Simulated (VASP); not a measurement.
A run of VASP 6.6.1 is set up as follows.

Contents of INCAR:

```
PREC = Accurate
ENCUT = 500
EDIFF = 1E-6
ISMEAR = 0
SIGMA = 0.01
LREAL = False
LASPH = True
NELM = 120
ALGO = Normal
ISIF = 2
LWAVE = False
LCHARG = False
NBANDS = 15
GGA_COMPAT = False
```

File KPOINTS:

```
regular mesh
0
Gamma
  2 2 2
```

Contents of POSCAR:

```
CsI
1.0
    0.0000000000      4.3710249210      4.3710249210
    4.3710249210      0.0000000000      4.3710249210
    4.3710249210      4.3710249210      0.0000000000
Cs I
1 1
Direct
    0.0000000000      0.0000000000      0.0000000000
    0.2500000000      0.2500000000      0.2500000000
```

Potentials or basis: VASP PAW LDA potentials, release 64 (Cs_sv, I).

Launch:

```console
$ cat potpaw_LDA.64/Cs_sv/POTCAR potpaw_LDA.64/I/POTCAR > POTCAR
$ mpirun -np 1 vasp_std > vasp.out
```

Question: What does it give for the band gap on the k mesh?

Answer: 3.51 eV, indirect (least direct gap 3.64 eV).

Question: What does it give for the pressure?

Answer: -0.7 GPa.

Caveat: the k points lie up to 0.62 Å⁻¹ apart; spin-orbit coupling is left out, which moves the levels of the heavy elements. As with any semilocal functional, this LDA gap is likely too small.

Time and hardware: the LDA single point behind this (2 atoms in its input) took 22 s of wall time on one MPI rank of AMD EPYC 7R13. The host was shared with other jobs.
